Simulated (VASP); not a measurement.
# MnS (P-6m2) in VASP: a series of runs, part 2 of 2

VASP 6.6.1.

### Step 3. Single point, PBE+U, collinear spin, ferromagnetic start

File INCAR:

```
SYSTEM = MnS
PREC = Accurate
ENCUT = 500
EDIFF = 1E-6
ISMEAR = 0
SIGMA = 0.05
LREAL = .FALSE.
LASPH = .TRUE.
NELM = 200
ALGO = Normal
ISIF = 2
LWAVE = .FALSE.
LCHARG = .FALSE.
ISPIN = 2
MAGMOM = 5.09 0.04
LORBIT = 11
LMAXMIX = 4
LDAU = .TRUE.
LDAUTYPE = 2
LDAUL = 2 -1
LDAUU = 7 0
LDAUJ = 0 0
LDAUPRINT = 1
GGA = PE
NBANDS = 20
GGA_COMPAT = .FALSE.
```

File KPOINTS:

```
regular mesh
0
G
  6 6 6
  0 0 0
```

File POSCAR:

```
MnS
1.0
    3.5687095200      0.0000000000      0.0000000000
   -1.7843547600      3.0905931100      0.0000000000
    0.0000000000      0.0000000000      3.4828836900
Mn S
1 1
Direct
    0.0000000000      0.0000000000      0.0000000000
    0.6666666667      0.3333333333      0.5000000000
```

Potentials or basis: VASP PAW PBE potentials, release 64 (Mn_pv, S).

On the command line:

```sh
cat potpaw_PBE.64/Mn_pv/POTCAR potpaw_PBE.64/S/POTCAR > POTCAR
mpirun -np 1 vasp_std > vasp.out
```

OUTCAR:

```text
SYSTEM = MnS
   PREC = Accurate
   ENCUT = 500
   EDIFF = 1E-6
   ISMEAR = 0
   LREAL = .FALSE.
   LASPH = .TRUE.
   NELM = 200
   ISIF = 2
   ISPIN = 2
   LORBIT = 11
   GGA = PE

 ion  position               nearest neighbor table
   1  0.000  0.000  0.000-   2 2.70   2 2.70   2 2.70   2 2.70   2 2.70   2 2.70
   2  0.667  0.333  0.500-   1 2.70   1 2.70   1 2.70   1 2.70   1 2.70   1 2.70

  LATTYP: Found a hexagonal cell.
 ALAT       =     3.5687095200
 C/A-ratio  =     0.9759504579

  Lattice vectors:

 A1 = (   3.5687095200,   0.0000000000,   0.0000000000)
 A2 = (  -1.7843547600,   3.0905931100,   0.0000000000)
 A3 = (   0.0000000000,   0.0000000000,   3.4828836900)

Analysis of symmetry for initial positions (statically):
=====================================================================
 Subroutine PRICEL returns:
 Original cell was already a primitive cell.

 Routine SETGRP: Setting up the symmetry group for a
 hexagonal supercell.

 Subroutine GETGRP returns: Found 12 space group operations
 (whereof 12 operations were pure point group operations)
 out of a pool of 24 trial point group operations.

The static configuration has the point symmetry D_3h.

Analysis of symmetry for dynamics (positions and initial velocities):
=====================================================================
 Subroutine PRICEL returns:
 Original cell was already a primitive cell.

 Routine SETGRP: Setting up the symmetry group for a
 hexagonal supercell.

 Subroutine GETGRP returns: Found 12 space group operations
 (whereof 12 operations were pure point group operations)
 out of a pool of 24 trial point group operations.

The dynamic configuration has the point symmetry D_3h.

Analysis of structural, dynamic, and magnetic symmetry:
=====================================================================
 Subroutine PRICEL returns:
 Original cell was already a primitive cell.

 Routine SETGRP: Setting up the symmetry group for a
 hexagonal supercell.

 Subroutine GETGRP returns: Found 12 space group operations
 (whereof 12 operations were pure point group operations)
 out of a pool of 24 trial point group operations.

The overall configuration has the point symmetry D_3h.

 Subroutine INISYM returns: Found 12 space group operations
 (whereof 12 operations are pure point group operations),
 and found     1 'primitive' translations

----------------------------------------------------------------------------------------

                                     Primitive cell

  volume of cell :      38.4142

  direct lattice vectors                    reciprocal lattice vectors
     3.568709520  0.000000000  0.000000000     0.280213336  0.161781245  0.000000000
    -1.784354760  3.090593110  0.000000000     0.000000000  0.323562489  0.000000000
     0.000000000  0.000000000  3.482883690     0.000000000  0.000000000  0.287118402

  length of vectors
     3.568709520  3.568709526  3.482883690     0.323562490  0.323562489  0.287118402

  position of ions in fractional coordinates (direct lattice)
[... 113 lines left out ...]
   LRPA    =     F    only Hartree local field effects (RPA)
 spin polarized calculation
 Gauss-broadening in eV      SIGMA  =   0.05
  energy-cutoff  :      500.00
  volume of cell :       38.41
 maximum number of plane-waves:       997
 NGX is ok and might be reduce to    28

atom =   1  type =  1  l = 2

 onsite density matrix

spin component  1

  0.9455  0.0000  0.0000  0.0000 -0.0000
  0.0000  0.9603 -0.0000 -0.0000 -0.0000
  0.0000 -0.0000  0.9439  0.0000  0.0000
  0.0000 -0.0000  0.0000  0.9603  0.0000
 -0.0000 -0.0000  0.0000  0.0000  0.9455

spin component  2

  0.0166 -0.0000 -0.0000 -0.0000  0.0000
 -0.0000  0.0427  0.0000  0.0000  0.0000
 -0.0000  0.0000  0.0099  0.0000  0.0000
 -0.0000  0.0000  0.0000  0.0427 -0.0000
  0.0000  0.0000  0.0000 -0.0000  0.0166

 occupancies and eigenvectors

  o =  0.0099  v =  0.0000  0.0000  0.0000  0.0000  0.0000  0.0000 -0.0000  1.0000 -0.0000 -0.0000      0.0000  0.0000  0.0000  0.0000  0.0000  0.0000  0.0000  0.0000  0.0000  0.0000
  o =  0.0166  v =  0.0000  0.0000  0.0000  0.0000  0.0000 -0.0461 -0.0000  0.0000  0.0000  0.9989      0.0000  0.0000  0.0000  0.0000  0.0000  0.0000  0.0000  0.0000  0.0000  0.0000
  o =  0.0166  v =  0.0000  0.0000  0.0000  0.0000  0.0000  0.9989  0.0000  0.0000  0.0000  0.0461      0.0000  0.0000  0.0000  0.0000  0.0000  0.0000  0.0000  0.0000  0.0000  0.0000
  o =  0.0427  v =  0.0000  0.0000  0.0000  0.0000  0.0000  0.0000  0.0000 -0.0000 -1.0000  0.0000      0.0000  0.0000  0.0000  0.0000  0.0000  0.0000  0.0000  0.0000  0.0000  0.0000
  o =  0.0427  v =  0.0000  0.0000  0.0000  0.0000  0.0000 -0.0000  1.0000  0.0000  0.0000  0.0000      0.0000  0.0000  0.0000  0.0000  0.0000  0.0000  0.0000  0.0000  0.0000  0.0000
  o =  0.9439  v =  0.0000 -0.0000  1.0000  0.0000 -0.0000  0.0000  0.0000  0.0000  0.0000  0.0000      0.0000  0.0000  0.0000  0.0000  0.0000  0.0000  0.0000  0.0000  0.0000  0.0000
  o =  0.9455  v =  1.0000  0.0000  0.0000  0.0000  0.0000  0.0000  0.0000  0.0000  0.0000  0.0000      0.0000  0.0000  0.0000  0.0000  0.0000  0.0000  0.0000  0.0000  0.0000  0.0000
  o =  0.9455  v =  0.0000 -0.0000  0.0000  0.0000  1.0000  0.0000  0.0000  0.0000  0.0000  0.0000      0.0000  0.0000  0.0000  0.0000  0.0000  0.0000  0.0000  0.0000  0.0000  0.0000
  o =  0.9603  v =  0.0000 -0.0000 -0.0000  1.0000 -0.0000  0.0000  0.0000  0.0000  0.0000  0.0000      0.0000  0.0000  0.0000  0.0000  0.0000  0.0000  0.0000  0.0000  0.0000  0.0000
  o =  0.9603  v =  0.0000  1.0000  0.0000  0.0000  0.0000  0.0000  0.0000  0.0000  0.0000  0.0000      0.0000  0.0000  0.0000  0.0000  0.0000  0.0000  0.0000  0.0000  0.0000  0.0000

 number of electron      19.0000018 magnetization       4.9999973

 Free energy of the ion-electron system (eV)
  ---------------------------------------------------
  ext. energy  EPLUGINS =         0.00000000
  ---------------------------------------------------
  free energy    TOTEN  =       -11.89866784 eV

  energy without entropy =      -11.89866784  energy(sigma->0) =      -11.89866784

 E-fermi :   5.7117     XC(G=0): -10.1784

 val. band max:        5.5072313503   @ k =   0.0000   0.0000   0.5000
 cond. band min:       5.9215845831   @ k =   0.5000   0.0000   0.5000
 fundamental gap:      0.4143532328
 Fermi energy:         5.7117283717

 spin component 1

 k-point     1 :       0.0000    0.0000    0.0000
  band No.  band energies     occupation
      1     -45.4145      1.00000
      2     -45.4145      1.00000
      3     -45.3102      1.00000
      4      -7.9392      1.00000
      5      -0.9849      1.00000
      6      -0.9526      1.00000
[... 1097 lines left out ...]
     19      21.9857      0.00000
     20      22.2384      0.00000

 [... further k-points ...]

------------------------ aborting loop because EDIFF is reached ----------------------------------------

  FORCE on cell =-STRESS in cart. coord.  units (eV):
  Direction    XX          YY          ZZ          XY          YZ          ZX
  --------------------------------------------------------------------------------------
  -------------------------------------------------------------------------------------
  Total        0.9520753      0.9520753     -1.5396738      0.0000000     -0.0000000      0.0000000
  in kB       39.7090851     39.7090853    -64.2165969      0.0000000     -0.0000000      0.0000000
  external PRESSURE =       5.0671912 kB  Pullay stress =       0.0000000 kB

 VOLUME and BASIS-vectors are now :
 -----------------------------------------------------------------------------
  energy-cutoff  :      500.00
  volume of cell :       38.41
      direct lattice vectors                 reciprocal lattice vectors
     3.568709520  0.000000000  0.000000000     0.280213336  0.161781245  0.000000000
    -1.784354760  3.090593110  0.000000000     0.000000000  0.323562489  0.000000000
     0.000000000  0.000000000  3.482883690     0.000000000  0.000000000  0.287118402

 POSITION                                       TOTAL-FORCE (eV/Angst)
 -----------------------------------------------------------------------------------
      0.00000      0.00000      0.00000         0.000000      0.000000      0.000000
      1.78435      1.03020      1.74144        -0.000000     -0.000000      0.000000
 -----------------------------------------------------------------------------------
    total drift:                               -0.000000     -0.000000      0.000000

  FREE ENERGIE OF THE ION-ELECTRON SYSTEM (eV)
  ---------------------------------------------------
  free  energy   TOTEN  =       -11.8986678403 eV

  energy  without entropy=      -11.8986678403  energy(sigma->0) =      -11.89866784

 total charge

# of ion       s       p       d       tot
------------------------------------------
    1        0.204   6.146   4.868  11.219
    2        1.329   2.434   0.000   3.762
--------------------------------------------------
tot          1.533   8.580   4.868  14.981

 magnetization (x)

# of ion       s       p       d       tot
------------------------------------------
    1        0.041   0.033   4.617   4.690
    2        0.016   0.024   0.000   0.040
--------------------------------------------------
tot          0.056   0.057   4.617   4.730
```

OSZICAR:

```text
N       E                     dE             d eps       ncg     rms          rms(c)
DAV:   1     0.158572926794E+03    0.15857E+03   -0.10044E+04  2256   0.941E+02
DAV:   2    -0.273041570968E+01   -0.16130E+03   -0.15272E+03  2348   0.280E+02
DAV:   3    -0.108041065226E+02   -0.80737E+01   -0.80033E+01  2600   0.682E+01
DAV:   4    -0.109025373654E+02   -0.98431E-01   -0.98374E-01  2488   0.779E+00
DAV:   5    -0.109040937938E+02   -0.15564E-02   -0.15564E-02  2544   0.101E+00    0.100E+01
DAV:   6    -0.112736392454E+02   -0.36955E+00   -0.44423E+00  2564   0.271E+01    0.107E+01
DAV:   7    -0.117272773082E+02   -0.45364E+00   -0.67811E-01  2480   0.686E+00    0.630E+00
DAV:   8    -0.118717545339E+02   -0.14448E+00   -0.13348E-01  2360   0.386E+00    0.345E+00
DAV:   9    -0.118984584094E+02   -0.26704E-01   -0.20249E-02  2472   0.142E+00    0.488E-01
DAV:  10    -0.118982838569E+02    0.17455E-03   -0.30846E-03  2520   0.580E-01    0.305E-01
DAV:  11    -0.118985258047E+02   -0.24195E-03   -0.29814E-04  2428   0.184E-01    0.153E-01
DAV:  12    -0.118985699669E+02   -0.44162E-04   -0.12110E-04  2500   0.117E-01    0.929E-02
DAV:  13    -0.118986570828E+02   -0.87116E-04   -0.35791E-05  2412   0.584E-02    0.240E-02
DAV:  14    -0.118986676407E+02   -0.10558E-04   -0.87548E-06  2584   0.248E-02    0.607E-03
DAV:  15    -0.118986678403E+02   -0.19958E-06   -0.18049E-06  2068   0.828E-03
   1 F= -.11898668E+02 E0= -.11898668E+02  d E =-.114817E-10  mag=     5.0000
```

stdout:

```text
POSCAR found type information on POSCAR MnS
 POSCAR found :  2 types and       2 ions
 scaLAPACK will be used
 LDA part: xc-table for (Slater+PW92), standard interpolation
 POSCAR, INCAR and KPOINTS ok, starting setup
 FFT: planning ... GRIDC
 FFT: planning ... GRID_SOFT
 FFT: planning ... GRID
 WAVECAR not read
 entering main loop
```

It took 74 s on 1 thread of Intel Xeon 8259CL, shared host; peak memory 0.19 GiB.

What came out:

- Free energy: -11.8987 eV
- Pressure: 0.5 GPa
- Band gap on the k mesh: 0.41 eV (least direct gap 0.69 eV)
- Net moment: 5.00 μB per cell
- Site moments: Mn +4.69; S +0.04 μB
- Valence electrons inside the program's atomic spheres: Mn 11.22; S 3.76

Stress tensor (GPa, compression positive):
```
 3.97  0.00  0.00
 0.00  3.97  0.00
 0.00  0.00 -6.42
```

Levels at points of the mesh, in eV from the valence-band top:
Spin up:
```
           k point  band 8  band 9  band 10  band 11  band 12  band 13  band 14  band 15  band 16  band 17
(0.00, 0.00, 0.00)   -6.04   -6.04    -1.81    -0.37    -0.37     0.80     6.28     7.34     7.34    11.70
(0.50, 0.00, 0.00)   -6.10   -5.96    -4.73    -1.85    -0.25     2.85     6.09     7.14     7.64    11.31
(0.00, 0.00, 0.50)   -6.29   -6.29    -5.17     0.00     0.00     5.17     5.90     9.30     9.30     9.96
(0.50, 0.00, 0.50)   -5.92   -5.73    -3.84    -3.58    -0.28     0.41     5.43     6.02     7.50    12.90
```
Spin down:
| k point | band 4 | band 5 | band 6 | band 7 | band 8 | band 9 | band 10 | band 11 |
| --- | --- | --- | --- | --- | --- | --- | --- | --- |
| (0.00, 0.00, 0.00) | -13.27 | -1.65 | -1.07 | -1.07 | 1.35 | 2.93 | 4.37 | 4.37 |
| (0.50, 0.00, 0.00) | -12.16 | -5.23 | -1.74 | -1.36 | 1.94 | 4.07 | 4.38 | 4.86 |
| (0.00, 0.00, 0.50) | -12.38 | -5.93 | -0.58 | -0.58 | 3.46 | 3.46 | 4.21 | 4.21 |
| (0.50, 0.00, 0.50) | -11.54 | -4.38 | -4.08 | -1.63 | 1.02 | 4.23 | 4.78 | 4.83 |

Eigenvalues of the final occupation matrices:
```tsv
site	spin	trace	eigenvalues
site 1 d	1	4.76	0.94 0.95 0.95 0.96 0.96
site 1 d	2	0.13	0.01 0.02 0.02 0.04 0.04
```

Caveat: the stress differs along the axes, from -6 to 4 GPa; a cell with one magnetic atom can't hold antiferromagnetic order, which such compounds often take. A k mesh can miss the band edges.
